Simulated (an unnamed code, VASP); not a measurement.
Mg7FeO8: VASP beside the unnamed code

File INCAR:

```
SYSTEM = Mg7FeO8
ALGO = Normal
EDIFF = 1E-6
EDIFFG = -0.03
ENCUT = 520
GGA = PS
IBRION = 2
ISIF = 2
ISMEAR = 0
ISPIN = 2
KPAR = 2
LASPH = .True.
LCHARG = .False.
LDAU = .True.
LDAUJ = 0 0 0
LDAUL = 2 -1 -1
LDAUPRINT = 1
LDAUTYPE = 2
LDAUU = 4 0 0
LMAXMIX = 4
LORBIT = 11
LREAL = Auto
LWAVE = .False.
MAGMOM = 4 0 0 0 0 0 0 0 0 0 0 0 0 0 0 0
NELM = 150
NSW = 50
PREC = Accurate
SIGMA = 0.05
```

KPOINTS

```
k-points
0
Gamma
  4 4 4
  0 0 0
```

POSCAR

```
Mg7FeO8
1.0
    0.0000000000      4.2136000000      4.2136000000
    4.2136000000      0.0000000000      4.2136000000
    4.2136000000      4.2136000000      0.0000000000
Fe Mg O
1 7 8
Direct
    0.0000000000      0.0000000000      0.0000000000
    0.0000000000      0.0000000000      0.5000000000
    0.0000000000      0.5000000000      0.0000000000
    0.0000000000      0.5000000000      0.5000000000
    0.5000000000      0.0000000000      0.0000000000
    0.5000000000      0.0000000000      0.5000000000
    0.5000000000      0.5000000000      0.0000000000
    0.5000000000      0.5000000000      0.5000000000
    0.2500000000      0.2500000000      0.2500000000
    0.2500000000      0.2500000000      0.7500000000
    0.2500000000      0.7500000000      0.2500000000
    0.2500000000      0.7500000000      0.7500000000
    0.7500000000      0.2500000000      0.2500000000
    0.7500000000      0.2500000000      0.7500000000
    0.7500000000      0.7500000000      0.2500000000
    0.7500000000      0.7500000000      0.7500000000
```

Input for the unnamed code:

```yaml
crystal:
  lattice:
    - [0.0, 4.2136, 4.2136]
    - [4.2136, 0.0, 4.2136]
    - [4.2136, 4.2136, 0.0]
  atoms:
    - { symbol: Fe, position: [0.0, 0.0, 0.0], spin: 4.0 }
    - { symbol: Mg, position: [0.0, 0.0, 0.5] }
    - { symbol: Mg, position: [0.0, 0.5, 0.0] }
    - { symbol: Mg, position: [0.0, 0.5, 0.5] }
    - { symbol: Mg, position: [0.5, 0.0, 0.0] }
    - { symbol: Mg, position: [0.5, 0.0, 0.5] }
    - { symbol: Mg, position: [0.5, 0.5, 0.0] }
    - { symbol: Mg, position: [0.5, 0.5, 0.5] }
    - { symbol: O, position: [0.25, 0.25, 0.25] }
    - { symbol: O, position: [0.25, 0.25, 0.75] }
    - { symbol: O, position: [0.25, 0.75, 0.25] }
    - { symbol: O, position: [0.25, 0.75, 0.75] }
    - { symbol: O, position: [0.75, 0.25, 0.25] }
    - { symbol: O, position: [0.75, 0.25, 0.75] }
    - { symbol: O, position: [0.75, 0.75, 0.25] }
    - { symbol: O, position: [0.75, 0.75, 0.75] }
basis:
  ecutwfc: 420
  ecutrho_ratio: 4
kpoints:
  mp_grid: { grid: [4, 4, 4] }
hamiltonian:
  xc: pbesol
  hubbard: { sites: [{ species: Fe, l: d, u_eff: 4.0 }] }
scf:
  occupations: { method: gaussian, width: 0.05 }
  lower_state_search: "off"
output:
  forces: true
  stress: true
  eigenvalues: true
  populations: true
magnetization:
  spin_polarized: true
relax:
  f_tol: 0.03
  max_steps: 30
```

Alike in both runs: task relaxation of the atoms; functional PBEsol; k mesh 4 × 4 × 4; occupations gaussian, width 0.05 eV; collinear spin; Hubbard terms Fe d U = 4.0 eV.

```csv
,VASP,unnamed code
version,VASP 6.6.1,unnamed code
potentials or method,"VASP PAW PBE potentials, release 64 (Fe, Mg, O)","scalar-relativistic, plane waves, PAW"
plane-wave cutoff (eV),520,420
valence electrons in the cell,70,134
```

The unnamed code gave:

- gap on the k mesh at the Fermi level, each at its own relaxed structure (eV): none
- net moment per atom (μB): 0.25
- size of the moment on the site where the two differ most (μB): 3.41

Question: Which values does VASP return?

Answer: gap on the k mesh at the Fermi level, each at its own relaxed structure (eV): none; net moment per atom (μB): 0.25; size of the moment on the site where the two differ most (μB): 3.73.

VASP's potentials were made for PBE, not for PBEsol. Site moments also hang on the region over which each program counts them. The programs project onto different local orbitals, so the same U acts differently, and such runs can settle in different states. A gap of «none» marks a metal or a gap that the smearing closes. VASP's potentials hold 70 valence electrons a cell and the unnamed code's 134, so a difference there can come from the potentials and not from the codes. The unnamed code's warnings: filled band counts differ across k points, stress scf threshold loose.

Run times:

- unnamed code: 15 s of wall time on 4 threads of an Intel Xeon Platinum 8259CL (Skylake/Cascade Lake), started by `dft run input.yaml --threads 4 --pin off --max-ram 8192MiB --backend cpu --events-out ev --progress --plain --runs-dir out`.

Each run was timed once on a shared host, so it is rough. The unnamed code's time covers its whole relaxation, of 4 steps. The unnamed code was a development build. These times show the scale of the cost.
